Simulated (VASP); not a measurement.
A run of VASP 6.6.1 is set up as follows.

The input INCAR:

```
PREC = Accurate ; ENCUT = 450
EDIFF = 1E-7 ; ISMEAR = 0
SIGMA = 0.05 ; LREAL = F
LASPH = T ; NELM = 200
ALGO = Normal ; ISIF = 2
LWAVE = F ; LCHARG = F
ISPIN = 2 ; MAGMOM = 0 0 1
LORBIT = 11 ; LDIPOL = T
IDIPOL = 3 ; DIPOL = 0.5 0.5 0.309
GGA = PE ; IVDW = 12
IBRION = 2 ; NSW = 36
EDIFFG = -0.025 ; GGA_COMPAT = F
NELMIN = 4 ; NELMDL = -8
```

KPOINTS

```
regular mesh
0
Gamma
  6 6 1
```

POSCAR

```
SnGeH
1.0
    4.3384064002      0.0000000000      0.0000000000
   -2.1692032001      3.7571701546      0.0000000000
    0.0000000000      0.0000000000     16.2770937328
Ge Sn H
1 1 1
Selective dynamics
Direct
    0.3333333333      0.6666666667      0.2934856683  F F F
    0.6666666667      0.3333333333      0.2457441154  F F F
    0.3333333333      0.6666666667      0.3868684322  F F T
```

Potentials or basis: VASP PAW PBE potentials, release 64 (Ge_d, Sn_d, H).

Run with:

```bash
$ cat potpaw_PBE.64/Ge_d/POTCAR potpaw_PBE.64/Sn_d/POTCAR potpaw_PBE.64/H/POTCAR > POTCAR
$ mpirun -np 1 vasp_std > vasp.out
```

Predict the site moments.

Ge +0.08; Sn +0.34; H +0.05 μB.

What does it give for the dispersion energy per atom?

-0.110 eV.

Predict the energy gained by relaxing.

5.9 meV/atom.

Predict the band gap on the k mesh.

0.26 eV, direct.

Final structure:
```
Ge Sn H
1.0
     4.33841    0.00000    0.00000
    -2.16920    3.75717    0.00000
     0.00000    0.00000   16.27709
Ge Sn H
1 1 1
Direct
  0.33333 0.66667 0.29349
  0.66667 0.33333 0.24574
  0.33333 0.66667 0.38995
```

Caveat: spin-orbit coupling is left out, which moves the levels of the heavy elements.

Time and hardware: the PBE+D3(BJ) relaxation behind this (3 atoms in its input) took 4.6 min (wall time) on one MPI rank of Intel Xeon 6975P-C. The host was shared with other jobs.
